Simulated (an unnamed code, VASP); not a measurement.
# ZrS2 in VASP and in the unnamed code

```
S Zr
1.0
     3.62739    0.00000    0.00000
    -1.81369    3.14141    0.00000
     0.00000    0.00000   23.78690
S Zr
4 2
Direct
  0.66667 0.33333 0.31530
  0.33333 0.66667 0.43747
  0.66667 0.33333 0.56253
  0.33333 0.66667 0.68470
  0.00000 0.00000 0.37639
  0.00000 0.00000 0.62361
```

Alike in both runs: task relaxation of the atoms; functional PBEsol; k mesh 9 × 9 × 1; occupations gaussian, width 0.05 eV; no spin polarisation.

|  | VASP | unnamed code |
| --- | --- | --- |
| version | VASP 6.6.1 | unnamed code |
| potentials or method | VASP PAW PBE potentials, release 64 (S, Zr_sv) | scalar-relativistic, plane waves, PAW |
| plane-wave cutoff (eV) | 450 | 420 |
| valence electrons in the cell | 48 | 48 |

|  | VASP | unnamed code | unnamed code less VASP |
| --- | --- | --- | --- |
| gap on the k mesh at the Fermi level, each at its own relaxed structure (eV) | 0.96 | 0.96 | +0.007 |

VASP's potentials were made for PBE, not for PBEsol.

The unnamed code was a development build.
